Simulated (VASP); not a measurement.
The system is MnHg.

```
Mn Hg
1.0
     3.28800    0.00000    0.00000
     0.00000    3.28800    0.00000
     0.00000    0.00000    3.31300
Mn Hg
1 1
Direct
  0.50000 0.50000 0.50000
  0.00000 0.00000 0.00000
```

| Quantity | Value |
| --- | --- |
| Program | VASP 6.6.1 |
| Task | relaxation of cell and atoms |
| Functional | PBE |
| Potentials or basis | VASP PAW PBE potentials, release 64 (Mn_pv, Hg) |
| Cutoff | 600 eV |
| k mesh | 12 × 12 × 12 |
| Occupations | gaussian, width 0.1 eV |
| Spin | no spin polarisation |

At the start: pressure -13.4 GPa; volume 17.91 Å³/atom.

Problem. Where does the relaxation end?

Solution. Over 7 steps the energy falls by 105.0 meV/atom and the volume is 15.72 Å³/atom (-12.2 %); space group Pm-3m (No. 221, to 0.1 Å) before and after.

The path:
```
step  energy change (eV)  largest force (eV/Å)  pressure (GPa)  volume (Å³)
   1              0.0000                0.0000          -13.39        35.82
   2             -0.0699                0.0000           17.51        28.61
   3             -0.2099                0.0000           -0.15        31.49
   4             -0.2100                0.0000            0.12        31.41
   5             -0.2100                0.0000           -0.13        31.46
   6             -0.2100                0.0000           -0.08        31.44
   7             -0.2100                0.0000            0.01        31.43
```

Final structure:
```cif
data_structure
_symmetry_space_group_name_H-M 'P 1'
_symmetry_Int_Tables_number 1
_cell_length_a 3.1488
_cell_length_b 3.1488
_cell_length_c 3.1705
_cell_angle_alpha 90.000
_cell_angle_beta 90.000
_cell_angle_gamma 90.000
_cell_volume 31.43
loop_
_atom_site_label
_atom_site_type_symbol
_atom_site_fract_x
_atom_site_fract_y
_atom_site_fract_z
_atom_site_occupancy
Mn1 Mn 0.50000 0.50000 0.50000 1
Hg1 Hg 0.00000 0.00000 0.00000 1
```

Caveat: the run has no spin polarisation.

The PBE cell relaxation behind this (2 atoms in its input) needed 4.6 min of wall time on one MPI rank of Intel Xeon Platinum 8559C (Emerald Rapids). Launch command: `mpirun -np 1 vasp_std > vasp.out`. The host was shared, so the time is rough.
